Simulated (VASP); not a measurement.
Runs of VASP 6.6.1 on LiCl. The structure is that of space group Fm-3m (No. 225), or close to it. The cells are those of the table. 

```tsv
cell	gap on the mesh (eV)
atoms relaxed from a = 3.541 Å, angles 60.0°, 2 atoms	7.62
atoms relaxed from a = 3.615 Å, angles 60.0°, 2 atoms	7.36
atoms relaxed from a = 3.566 Å, angles 60.0°, 2 atoms	(a)
atoms relaxed from a = 3.590 Å, angles 60.0°, 2 atoms	7.50
```

Alike in all rows: task relaxation of the atoms; level r2SCAN; potentials or basis VASP PAW PBE potentials, release 64 (Li_sv, Cl); no spin polarisation; k mesh 10 × 10 × 10; cutoff (eV) 520; smearing fermi-dirac 0.02 eV.

Q: Fill in the values left out.

A: (a) 7.60.

Caveats: the relaxation stopped at its first step, so nothing moved.

A k mesh can miss the band edges.

Time and hardware: 4 timed runs behind this (r2SCAN relaxation; inputs of 2 atoms) took 37 to 40 s of wall time each, on one MPI rank of Intel Xeon 6975P-C (Granite Rapids). The hosts were shared with other jobs.
